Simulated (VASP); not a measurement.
# AlCu3 (P1) in VASP: density of states with PBEsol

Aim: the density of states of AlCu3 with PBEsol.

Everything below comes from runs of VASP 6.6.1. Logs are shortened: lines on timing, memory, paths and dates and some standing lists are left out, and cuts for length are marked.

## Step 1: The cell of the first run

The typed cell holds 4 atoms: a = 3.659 Å, b = 3.692 Å, c = 3.528 Å, α = 91.42°, β = 89.08°, γ = 90.36°.

## Step 2: Density of states, PBEsol

POSCAR reads:

```
AlCu3
1.0
    3.6584900000     -0.0114300000      0.0287200000
   -0.0114300000      3.6921700000     -0.0447400000
    0.0287200000     -0.0447400000      3.5279300000
Al Cu
1 3
Direct
    0.9890400000      0.0143300000      0.9864400000
    0.5035400000      0.5179900000      0.0119200000
    0.5064700000      0.9942400000      0.5226400000
    0.0295700000      0.5172300000      0.5010800000
```

INCAR.step1 reads:

```
ALGO = Normal
EDIFF = 1E-6
ENCUT = 520
GGA = PS
ISIF = 2
ISMEAR = -1
LASPH = T
LCHARG = T
LMAXMIX = 4
LREAL = F
LWAVE = F
NBANDS = 26
NELM = 80
PREC = Accurate
SIGMA = 0.02
```

KPOINTS.step1 reads:

```
k-points
0
Gamma
  4 4 4
```

INCAR.step2 reads:

```
ALGO = Normal
EDIFF = 1E-6
ENCUT = 520
GGA = PS
ICHARG = 11
ISIF = 2
ISMEAR = -5
LASPH = T
LCHARG = F
LMAXMIX = 4
LORBIT = 11
LREAL = F
LWAVE = F
NEDOS = 2001
NELM = 80
PREC = Accurate
SIGMA = 0.02
```

KPOINTS.step2 reads:

```
k-points
0
Gamma
  6 6 6
```

Potentials or basis: VASP PAW PBE potentials, release 64 (Al, Cu).

Run with:

```
$ cat potpaw_PBE.64/Al/POTCAR potpaw_PBE.64/Cu/POTCAR > POTCAR
$ cp INCAR.step1 INCAR
$ cp KPOINTS.step1 KPOINTS
$ mpirun -np 1 vasp_std > vasp.out
$ cp INCAR.step2 INCAR
$ cp KPOINTS.step2 KPOINTS
$ mpirun -np 1 vasp_std > vasp.out
```

OUTCAR:

```text
EDIFF = 1E-6
   ENCUT = 520
   GGA = PS
   ICHARG = 11
   ISIF = 2
   ISMEAR = -5
   LASPH = T
   LORBIT = 11
   LREAL = F
   NELM = 80
   PREC = Accurate

 ion  position               nearest neighbor table
   1  0.989  0.014  0.986-   3 2.43   4 2.48   3 2.48   2 2.55   4 2.56   3 2.57   4 2.57   2 2.58
                             4 2.62   2 2.64   2 2.64   3 2.70
   2  0.504  0.518  0.012-   4 2.43   3 2.49   3 2.49   4 2.52   1 2.55   3 2.56   1 2.58   4 2.61
                             4 2.62   1 2.64   1 2.64   3 2.68
   3  0.506  0.994  0.523-   1 2.43   4 2.47   1 2.48   2 2.49   2 2.49   2 2.56   1 2.57   4 2.61
                             4 2.61   2 2.68   1 2.70   4 2.71
   4  0.030  0.517  0.501-   2 2.43   3 2.47   1 2.48   2 2.52   1 2.56   1 2.57   2 2.61   3 2.61
                             3 2.61   2 2.62   1 2.62   3 2.71

  LATTYP: Found a triclinic cell.
 ALAT       =     3.5283305671
 B/A-ratio  =     1.0465172352
 C/A-ratio  =     1.0369268164
 COS(alpha) =     0.0063143865
 COS(beta)  =     0.0160282129
 COS(gamma) =     0.0248196351

  Lattice vectors:

 A1 = (   0.0287200000,  -0.0447400000,   3.5279300000)
 A2 = (   0.0114300000,  -3.6921700000,   0.0447400000)
 A3 = (   3.6584900000,  -0.0114300000,   0.0287200000)

Analysis of symmetry for initial positions (statically):
=====================================================================
 Subroutine PRICEL returns:
 Original cell was already a primitive cell.

 Routine SETGRP: Setting up the symmetry group for a
 triclinic supercell.

 Subroutine GETGRP returns: Found  1 space group operations
 (whereof  1 operations were pure point group operations)
 out of a pool of  2 trial point group operations.

The static configuration has the point symmetry C_1 .

Analysis of symmetry for dynamics (positions and initial velocities):
=====================================================================
 Subroutine PRICEL returns:
 Original cell was already a primitive cell.

 Routine SETGRP: Setting up the symmetry group for a
 triclinic supercell.

 Subroutine GETGRP returns: Found  1 space group operations
 (whereof  1 operations were pure point group operations)
 out of a pool of  2 trial point group operations.

The dynamic configuration has the point symmetry C_1 .

 Subroutine INISYM returns: Found  1 space group operations
 (whereof  1 operations are pure point group operations),
 and found     1 'primitive' translations

----------------------------------------------------------------------------------------

                                     Primitive cell

  volume of cell :      47.6437

  direct lattice vectors                    reciprocal lattice vectors
     3.658490000 -0.011430000  0.028720000     0.273356762  0.000819402 -0.002214938
    -0.011430000  3.692170000 -0.044740000     0.000819402  0.270887517  0.003428632
     0.028720000 -0.044740000  3.527930000    -0.002214938  0.003428632  0.283513848

  length of vectors
     3.658620582  3.692458750  3.528330567     0.273366963  0.270910453  0.283543230

  position of ions in fractional coordinates (direct lattice)
     0.989040000  0.014330000  0.986440000
     0.503540000  0.517990000  0.011920000
     0.506470000  0.994240000  0.522640000
     0.029570000  0.517230000  0.501080000

  ion indices of the primitive-cell ions
   primitive index   ion index
                 1           1
                 2           2
                 3           3
                 4           4

----------------------------------------------------------------------------------------

 KPOINTS: k-points

Automatic generation of k-mesh.
 Grid dimensions read from file:
 generate k-points for:    6    6    6

 Generating k-lattice:

  Cartesian coordinates                     Fractional coordinates (reciprocal lattice)
     0.045559460  0.000136567 -0.000369156     0.166666667  0.000000000  0.000000000
     0.000136567  0.045147919  0.000571439     0.000000000  0.166666667  0.000000000
    -0.000369156  0.000571439  0.047252308     0.000000000  0.000000000  0.166666667

  Length of vectors
     0.045561161  0.045151742  0.047257205

  Shift w.r.t. Gamma in fractional coordinates (k-lattice)
     0.000000000  0.000000000  0.000000000

 TETIRR: Found    648 inequivalent tetrahedra from     1296

 Subroutine IBZKPT returns following result:
 ===========================================

 Found    112 irreducible k-points:

 Following reciprocal coordinates:
            Coordinates               Weight
  0.000000  0.000000  0.000000      1.000000
  0.166667 -0.000000  0.000000      2.000000
  0.333333 -0.000000  0.000000      2.000000
  0.500000 -0.000000  0.000000      1.000000
 -0.000000  0.166667 -0.000000      2.000000
  0.166667  0.166667 -0.000000      2.000000
[... 16 lines left out ...]
  0.333333 -0.000000  0.166667      2.000000
  0.500000 -0.000000  0.166667      2.000000
 [... further k-points ...]
   k-points           NKPTS =    112   k-points in BZ     NKDIM =    112   number of bands    NBANDS=     22
   number of dos      NEDOS =   2001   number of ions     NIONS =      4
   total plane-waves  NPLWV =  21952
   dimension x,y,z NGX =    28 NGY =   28 NGZ =   28
   dimension x,y,z NGXF=    56 NGYF=   56 NGZF=   56
   ions per type =               1   3
   NGX,Y,Z   is equivalent  to a cutoff of  12.72, 12.61, 13.19 a.u.
   NGXF,Y,Z  is equivalent  to a cutoff of  25.45, 25.21, 26.39 a.u.
 SYSTEM =  unknown system
   PREC   = accura    normal or accurate (medium, high low for compatibility)
   ISTART =      0    job   : 0-new  1-cont  2-samecut
   ICHARG =     11    charge: 1-file 2-atom 10-const
   ISPIN  =      1    spin polarized calculation?
   LNONCOLLINEAR =      F non collinear calculations
   LSORBIT =      F    spin-orbit coupling
   LASPH  =      T    aspherical Exc in radial PAW
   ENCUT  =  520.0 eV  38.22 Ry    6.18 a.u.   6.80  6.87  6.56*2*pi/ulx,y,z
   NELM   =     80;   NELMIN=  2; NELMDL=  0     # of ELM steps
   EDIFF  = 0.1E-05   stopping-criterion for ELM
   LREAL  =      F    real-space projection
   EDIFFG = 0.1E-04   stopping-criterion for IOM
   NSW    =      0    number of steps for IOM
   IBRION =     -1    ionic relax: 0-MD 1-quasi-New 2-CG
   NFREE  =      0    steps in history (QN), initial steepest desc. (CG)
   ISIF   =      2    stress and relaxation
   ISYM   =      2    0-nonsym 1-usesym 2-fastsym
   POTIM  = 0.5000    time-step for ionic-motion
   TEBEG  =    0.0;   TEEND  =   0.0 temperature during run
   PSTRESS=    0.0 pullay stress
   NELECT =      36.0000    total number of electrons
   NUPDOWN=      -1.0000    fix difference up-down
   EMIN   =  10.00;   EMAX   =-10.00  energy-range for DOS
   EFERMI =   0.00;   METHOD = LEGACY
   ISMEAR =    -5;   SIGMA  =   0.02  broadening in eV -4-tet -1-fermi 0-gaus
   EFERMI_NEDOS =   21; number of points for ismear=-14 and -15
   IALGO  =     38    algorithm
   IMIX   =      4    mixing-type and parameters
     AMIX     =   0.40;   BMIX     =  1.00
     AMIX_MAG =   1.60;   BMIX_MAG =  1.00
  volume/ion in A,a.u.               =      11.91        80.38
  Fermi-wavevector in a.u.,A,eV,Ry     =   1.491102  2.817774 30.250985  2.223385
  Thomas-Fermi vector in A             =   2.603800
   LORBIT       =     11    0 simple, 1 ext, 2 COOP (PROOUT), +10 PAW based schemes
   GGA     = PS    functional components
   LHFCALC =     F    Hartree Fock is set to
   AEXX    =    0.0000 exact exchange contribution
   IVDW    =     0    specifies the selected vdW correction
   LEPSILON=     F    determine dielectric tensor
   LRPA    =     F    only Hartree local field effects (RPA)
 non-spin polarized calculation
 Fermi weights with tetrahedron method with Bloechl corrections
  energy-cutoff  :      520.00
  volume of cell :       47.64
 maximum number of plane-waves:      1298

 number of electron      36.0000009 magnetization

 Free energy of the ion-electron system (eV)
  ---------------------------------------------------
  ext. energy  EPLUGINS =         0.00000000
  ---------------------------------------------------
  free energy    TOTEN  =       -17.64924784 eV

  energy without entropy =      -17.64924784  energy(sigma->0) =      -17.64924784

 E-fermi :   8.7772     XC(G=0): -12.5246

 val. band max:        9.0385532364   @ k =   0.1667  -0.3333   0.1667
 cond. band min:       8.4650603451   @ k =  -0.1667   0.1667   0.1667
 fundamental gap:     -0.5734928913
 Fermi energy:         8.7772361426

 k-point     1 :       0.0000    0.0000    0.0000
  band No.  band energies     occupation
      1      -2.0599      2.00000
      2       3.1718      2.00000
      3       3.7857      2.00000
      4       3.8302      2.00000
      5       4.0254      2.00000
      6       4.0671      2.00000
[... 14 lines left out ...]
     21      13.1392      0.00000
     22      14.1048      0.00000

 k-point     2 :       0.1667   -0.0000    0.0000
  band No.  band energies     occupation
      1      -1.7413      2.00000
      2       3.2118      2.00000
      3       3.6503      2.00000
      4       3.9856      2.00000
      5       4.0666      2.00000
      6       4.1253      2.00000
[... 14 lines left out ...]
     21      14.0405      0.00000
     22      15.2340      0.00000

 k-point     3 :       0.3333   -0.0000    0.0000
  band No.  band energies     occupation
      1      -0.8115      2.00000
      2       2.3836      2.00000
      3       3.7084      2.00000
      4       4.1696      2.00000
      5       4.2510      2.00000
      6       4.2808      2.00000
[... 14 lines left out ...]
     21      14.3245      0.00000
     22      14.5208      0.00000
[... 476 lines left out ...]
 k-point    23 :       0.3333   -0.0000    0.1667
  band No.  band energies     occupation
      1      -0.5103      2.00000
      2       2.6391      2.00000
      3       3.7790      2.00000
      4       4.1097      2.00000
      5       4.1820      2.00000
      6       4.3635      2.00000
[... 14 lines left out ...]
     21      13.7145      0.00000
     22      14.9060      0.00000

 k-point    24 :       0.5000   -0.0000    0.1667
  band No.  band energies     occupation
      1       0.6836      2.00000
      2       1.2647      2.00000
      3       3.9895      2.00000
      4       4.1627      2.00000
      5       4.2523      2.00000
      6       4.3611      2.00000
[... 14 lines left out ...]
     21      12.7446      0.00000
     22      14.0190      0.00000

 [... further k-points ...]

------------------------ aborting loop because EDIFF is reached ----------------------------------------

  FORCE on cell =-STRESS in cart. coord.  units (eV):
  Direction    XX          YY          ZZ          XY          YZ          ZX
  --------------------------------------------------------------------------------------
  -------------------------------------------------------------------------------------
  Total       -0.4553607     -0.7998579     -0.7387218      0.2317114      0.6836979     -0.4174655
  in kB      -15.3130278    -26.8978982    -24.8419916      7.7920703     22.9916278    -14.0386738
  external PRESSURE =     -22.3509725 kB  Pullay stress =       0.0000000 kB

 VOLUME and BASIS-vectors are now :
 -----------------------------------------------------------------------------
  energy-cutoff  :      520.00
  volume of cell :       47.64
      direct lattice vectors                 reciprocal lattice vectors
     3.658490000 -0.011430000  0.028720000     0.273356762  0.000819402 -0.002214938
    -0.011430000  3.692170000 -0.044740000     0.000819402  0.270887517  0.003428632
     0.028720000 -0.044740000  3.527930000    -0.002214938  0.003428632  0.283513848

 POSITION                                       TOTAL-FORCE (eV/Angst)
 -----------------------------------------------------------------------------------
      3.64656     -0.00253      3.50786         0.436488      0.114007      0.704209
      1.83662      1.90622      0.03334         0.218403     -0.353470     -0.142880
      1.85656      3.64173      1.81390         0.011429      0.573619     -0.544072
      0.11666      1.88694      1.74548        -0.666320     -0.334156     -0.017258
 -----------------------------------------------------------------------------------
    total drift:                               -0.002965      0.002115      0.000071

  FREE ENERGIE OF THE ION-ELECTRON SYSTEM (eV)
  ---------------------------------------------------
  free  energy   TOTEN  =       -17.6492478444 eV

  energy  without entropy=      -17.6492478444  energy(sigma->0) =      -17.64924784

 total charge

# of ion       s       p       d       tot
------------------------------------------
    1        0.395   0.395   0.000   0.790
    2        0.466   0.464   9.156  10.086
    3        0.476   0.467   9.160  10.104
    4        0.472   0.463   9.159  10.094
--------------------------------------------------
tot          1.810   1.790  27.475  31.075
```

It took 2.6 min on 1 thread of AMD EPYC 7R43 (Zen 3), shared host; peak memory 0.18 GiB.

What came out:

```
Valence electrons inside the program's atomic spheres : Al 0.79; Cu 10.09, 10.10
```

Caveat: the k points lie up to 0.45 Å⁻¹ apart; the PAW data sets were made with another functional, which shifts forces and pressure a little; tetrahedron occupations give inexact forces and stress in metals.
